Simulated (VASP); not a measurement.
A run of VASP 6.6.1 is set up as follows.

INCAR

```
SYSTEM = Sn32O63
PREC = Accurate
ENCUT = 520
EDIFF = 1E-6
ISMEAR = -1
SIGMA = 0.01
LREAL = Auto
LASPH = .TRUE.
NELM = 120
ALGO = Normal
ISIF = 2
LWAVE = .FALSE.
LCHARG = .FALSE.
GGA = PE
NBANDS = 466
NELECT = 824.0
GGA_COMPAT = .FALSE.
```

Contents of KPOINTS:

```
Automatic mesh
0
G
  1 1 1
  0 0 0
```

Contents of POSCAR:

```
Sn32O63
1.0
    0.0000000000      9.6549200600      6.4759066800
    9.6549200600      0.0000000000      6.4759066800
    9.6549200600      9.6549200600      0.0000000000
Sn O
32 63
Direct
    0.1237603198      0.1250524071      0.1252713641
    0.3557824701      0.3573226175      0.3934449658
    0.0001237896      0.0002434177      0.0014306511
    0.2489174524      0.2495523619      0.2498298153
    0.1195790180      0.1198388855      0.6299787158
    0.3729436480      0.3732527132      0.8781795022
    0.0001075124      0.0002564520      0.4977027201
    0.2489198808      0.2495348004      0.7519149205
    0.1246166186      0.6260967935      0.1259290084
    0.3739396720      0.8760479204      0.3735535185
    0.0031421936      0.4997041507     -0.0013214639
    0.2505690774      0.7497569495      0.2496663435
    0.1243130889      0.6264191622      0.6231812410
    0.3742625399      0.8757415754      0.8762863953
   -0.0027942078      0.5008129655      0.5010655524
    0.2501850357      0.7501712572      0.7498292513
    0.6257402079      0.1248478163      0.1259611997
    0.8757626703      0.3743205072      0.3734911738
    0.4995405135      0.0031413750     -0.0012673046
    0.7471125671      0.2532406375      0.2495931477
    0.6260407630      0.1245952854      0.6232147384
    0.8755083335      0.3746207063      0.8761953465
    0.5006641272     -0.0027973173      0.5011676787
    0.7496740647      0.2506687938      0.7498226592
    0.6431043954      0.6446457857      0.1061277013
    0.8753045751      0.8765985268      0.3737260668
    0.5002748858      0.5000471263     -0.0090048421
    0.7508188505      0.7514308700      0.2500337656
    0.6270842784      0.6273845398      0.6240432219
    0.8805685831      0.8808246184      0.8689927695
    0.5001802039      0.5001467495      0.5136572944
    0.7508037381      0.7514344010      0.7479331660
    0.0281999398      0.2214637875      0.3738392252
    0.2827578836      0.4725357366      0.1315706635
    0.2213049013      0.0288265598      0.3738699903
    0.4719601063      0.2825416556      0.1314034600
    0.0003360112     -0.0000021583      0.1534355364
    0.2415378575      0.2427445998      0.4095087551
    0.0003128812      0.0000232879      0.3456412002
    0.2498893381      0.2508207803      0.0967661473
    0.0282839489      0.2216223700      0.8761892053
    0.2838116394      0.4730453139      0.6116137961
    0.2214811968      0.0289007312      0.8756507250
    0.4724679969      0.2837170814      0.6123982614
   -0.0000023826      0.0003842596      0.6512466147
    0.2508184604      0.2516951119      0.9017825897
   -0.0000060096      0.0003885043      0.8478985814
    0.2415746887      0.2429163880      0.6062753141
    0.0280919330      0.7217094832      0.3748296838
    0.2786236563      0.9722635786      0.1242889495
    0.2190957728      0.5246891886      0.3797643901
    0.4756810616      0.7812039434      0.1232016804
    0.0044598714      0.4989014587      0.1524136181
    0.2504311438      0.7499368849      0.4018193110
   -0.0037723899      0.5014525078      0.3473865244
    0.2506071681      0.7497523677      0.0977132715
    0.0298719287      0.7223907645      0.8737336885
    0.2779723615      0.9704699647      0.6256404023
    0.2237872614      0.5284911825      0.8738429555
    0.4718684145      0.7765521387      0.6257732991
   -0.0036744080      0.5014051752      0.6549907277
    0.2530878016      0.7472779109      0.9045170186
    0.0044062380      0.4989237452      0.8443607067
    0.2535016094      0.7468630221      0.5950031890
    0.5224862296      0.2178763539      0.3818178916
    0.7824541265      0.4779032880      0.1218129151
    0.7214285208      0.0296171999      0.3741658429
    0.9707681963      0.2789244567      0.1248464679
    0.4989504789      0.0040278933      0.1523652193
    0.7486302285      0.2517348663      0.4017905861
    0.5014400922     -0.0040527518      0.3473299597
    0.7484398150      0.2519143161      0.0977114684
    0.5279564089      0.2239469524      0.8740443240
    0.7763807515      0.4723784416      0.6256170813
    0.7219969173      0.0302509517      0.8737244252
    0.9700755365      0.2783556716      0.6256301663
    0.5014604748     -0.0041169893      0.6554245051
    0.7469778143      0.2533933029      0.9044945854
    0.4989045106      0.0041356290      0.8447065105
    0.7465390554      0.2538297455      0.5950025544
    0.5273222093      0.7165274009      0.3680928688
    0.7787367336      0.9720564078      0.1257239916
    0.7166209806      0.5278986516      0.3682153448
    0.9714432967      0.7788760887      0.1256604529
    0.5048972270      0.4954728092      0.2186024972
    0.7486615031      0.7495422975      0.4039546689
    0.7574586772      0.7587799725      0.0904011651
    0.5278347517      0.7175738680      0.8865389474
    0.7788919763      0.9721436022      0.6231712118
    0.7177888089      0.5284091984      0.8855726798
    0.9715208842      0.7790495858      0.6236698480
    0.5000441169      0.5002882412      0.6581901233
    0.7576275409      0.7588192649      0.8934328408
    0.5000380550      0.5002952296      0.8443731798
    0.7495341389      0.7504687919      0.5971034219
```

Potentials or basis: VASP PAW PBE potentials, release 64 (Sn_d, O).

The run is started by

```bash
$ cat potpaw_PBE.64/Sn_d/POTCAR potpaw_PBE.64/O/POTCAR > POTCAR
$ mpirun -np 1 vasp_gam > vasp.out
```

**Question.** What does it give for the largest force?

**Answer.** 0.909 eV/Å.

Forces on the atoms (eV/Å):
```
Sn  -0.003  0.001  0.003
Sn  -0.010  0.031  0.056
Sn  -0.007 -0.006  0.002
Sn   0.005  0.009 -0.005
Sn  -0.009 -0.013  0.021
Sn   0.030  0.029  0.028
Sn   0.005  0.006 -0.007
Sn   0.017  0.018 -0.005
Sn   0.000  0.001  0.000
Sn   0.012 -0.005  0.001
Sn   0.008  0.007  0.006
Sn  -0.005  0.012  0.004
Sn   0.016 -0.007  0.001
Sn   0.002  0.002  0.000
Sn   0.008  0.002  0.005
Sn  -0.003  0.014  0.001
Sn   0.000 -0.003 -0.001
Sn  -0.002  0.009 -0.002
Sn   0.007  0.009 -0.007
Sn  -0.010  0.011  0.003
Sn  -0.007  0.017  0.003
Sn   0.000  0.000  0.001
Sn   0.005  0.007 -0.007
Sn   0.013 -0.001  0.000
Sn  -0.018  0.027 -0.090
Sn  -0.004 -0.001 -0.008
Sn   0.087  0.089  0.008
Sn   0.017  0.015  0.006
Sn   0.030  0.030 -0.026
Sn  -0.006 -0.014 -0.032
Sn   0.032  0.033  0.006
Sn   0.014  0.010  0.007
O    0.021 -0.004  0.003
O    0.019 -0.017 -0.022
O   -0.007  0.023 -0.002
O   -0.017  0.017 -0.018
O   -0.011 -0.014  0.001
O   -0.009 -0.004  0.018
O    0.014  0.010  0.002
O    0.017  0.019 -0.019
O    0.011 -0.019  0.006
O    0.001 -0.023  0.002
O   -0.021  0.013  0.004
O   -0.021 -0.002  0.004
O   -0.017 -0.017  0.002
O   -0.008 -0.007  0.011
O    0.020  0.020  0.001
O    0.017  0.019  0.026
O    0.012 -0.012 -0.004
O    0.010 -0.009  0.004
O    0.023  0.057  0.024
O    0.033  0.048 -0.021
O   -0.009 -0.014 -0.002
O   -0.001 -0.013 -0.002
O    0.020  0.016  0.000
O    0.017  0.014 -0.001
O    0.011 -0.008 -0.005
O    0.017 -0.009  0.008
O   -0.002  0.008 -0.002
O   -0.002  0.009  0.002
O   -0.010 -0.003  0.002
O   -0.008 -0.007 -0.001
O    0.028  0.024 -0.003
O    0.004  0.026 -0.001
O    0.073  0.019  0.040
O    0.066  0.027 -0.043
O   -0.012  0.005 -0.004
O   -0.006  0.007  0.002
O   -0.008 -0.005 -0.003
O   -0.011  0.004 -0.001
O    0.026  0.025  0.001
O    0.004  0.012  0.001
O    0.009  0.000  0.002
O    0.007  0.000  0.000
O   -0.014  0.014 -0.002
O   -0.012  0.020  0.006
O   -0.010 -0.017  0.002
O   -0.007 -0.006 -0.001
O    0.019  0.018 -0.001
O    0.028  0.003 -0.001
O    0.004 -0.023 -0.004
O    0.011 -0.018 -0.004
O   -0.023  0.001 -0.006
O   -0.019  0.016 -0.002
O   -0.593 -0.689  0.012
O   -0.012 -0.009 -0.013
O    0.022  0.024 -0.018
O    0.019 -0.024  0.021
O    0.026 -0.008 -0.001
O   -0.023  0.018  0.017
O   -0.008  0.026  0.002
O    0.033  0.034  0.001
O   -0.012 -0.007 -0.009
O    0.031  0.031  0.001
O    0.018  0.022  0.017
```

Caveat: the k points lie up to 0.67 Å⁻¹ apart; the cell carries a net charge on a neutralising background, which shifts energy and pressure.

Time and hardware: the PBE single point behind this (95 atoms in its input) took 54 min of wall time on one MPI rank of Intel Xeon 8259CL. The host was shared with other jobs, which can slow a run.
